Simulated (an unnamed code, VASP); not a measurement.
# BaTiO3: VASP beside the unnamed code

POSCAR

```
BaTiO3
1.0
    2.8273666100      1.6323808700      2.3183934900
   -2.8273666100      1.6323808700      2.3183934900
    0.0000000000     -3.2647617400      2.3183934900
Ba Ti O
1 1 3
Direct
    0.0000000000      0.0000000000      0.0000000000
    0.4845000003      0.4845000003      0.4845000003
    0.5086000008      0.5086000008      0.0175000010
    0.0175000007      0.5086000000      0.5086000018
    0.5086000000      0.0175000007      0.5086000018
```

Contents of INCAR.step1:

```
SYSTEM = BaTiO3
PREC = Accurate ; ENCUT = 520
ISMEAR = 0 ; SIGMA = 0.01
LREAL = .FALSE. ; LASPH = .TRUE.
NELM = 150 ; LMAXMIX = 4
LDAU = .TRUE. ; LDAUTYPE = 2
LDAUL = -1 2 -1 ; LDAUU = 0 7 0
LDAUJ = 0 0 0 ; NBANDS = 28
GGA = PE ; ALGO = Normal
EDIFF = 1E-4 ; LWAVE = .TRUE.
LCHARG = .FALSE.
```

The input INCAR.step2:

```
SYSTEM = BaTiO3
PREC = Accurate ; ENCUT = 520
EDIFF = 1E-7 ; ISMEAR = 0
SIGMA = 0.01 ; LREAL = .FALSE.
LASPH = .TRUE. ; NELM = 150
ALGO = Normal ; ISIF = 2
LWAVE = .FALSE. ; LCHARG = .FALSE.
LMAXMIX = 4 ; LDAU = .TRUE.
LDAUTYPE = 2 ; LDAUL = -1 2 -1
LDAUU = 0 7 0 ; LDAUJ = 0 0 0
LDAUPRINT = 1 ; METAGGA = R2SCAN
LMIXTAU = .TRUE. ; NBANDS = 28
ISTART = 1
```

Contents of KPOINTS:

```
regular mesh
0
G
  6 6 6
  0 0 0
```

Input for the unnamed code:

```yaml
crystal:
  lattice:
    - [2.82736661, 1.63238087, 2.31839349]
    - [-2.82736661, 1.63238087, 2.31839349]
    - [0.0, -3.26476174, 2.31839349]
  atoms:
    - { symbol: Ba, position: [0.0, 0.0, 0.0] }
    - { symbol: Ti, position: [0.48450000032853213, 0.48450000032853213, 0.48450000032853213] }
    - { symbol: O, position: [0.5086000007953776, 0.5086000007953776, 0.017500000952816338] }
    - { symbol: O, position: [0.01750000074752136, 0.5085999999796691, 0.5086000018163812] }
    - { symbol: O, position: [0.5085999999796691, 0.01750000074752136, 0.5086000018163812] }
kpoints:
  mp_grid:
    grid: [6, 6, 6]
    shift: [0.0, 0.0, 0.0]
hamiltonian:
  xc: r2scan
  hubbard:
    - { species: Ti, l: d, u_eff: 7.0 }
scf:
  occupations:
    method: fixed
output:
  eigenvalues: true
```

Alike in both runs: task single point; functional r2SCAN; k mesh 6 × 6 × 6; no spin polarisation; Hubbard terms Ti d U = 7.0 eV.

```csv
,VASP,unnamed code
version,VASP 6.6.1,unnamed code
potentials or method,"VASP PAW PBE potentials, release 64 (Ba_sv, Ti_sv, O), cutoff 520 eV","plane waves, PAW"
occupations,"gaussian, width 0.01 eV",fixed
valence electrons in the cell,40,40
```

|  | VASP | unnamed code | unnamed code less VASP |
| --- | --- | --- | --- |
| gap on the k mesh at the Fermi level (eV) | 3.66 | 3.70 | +0.040 |

VASP's potentials were made for PBE, not for r2SCAN. The programs project onto different local orbitals, so the same U acts differently, and such runs can settle in different states.

Neither program's run includes spin-orbit coupling.

How long it took:

- unnamed code: 15 s of wall time on 1 thread of an Arm Neoverse V1.

Each time is that of a single run on a host shared with other jobs, which can slow it. A time includes anything else that the run computed. The unnamed code was a development build. These times show the scale of the cost.
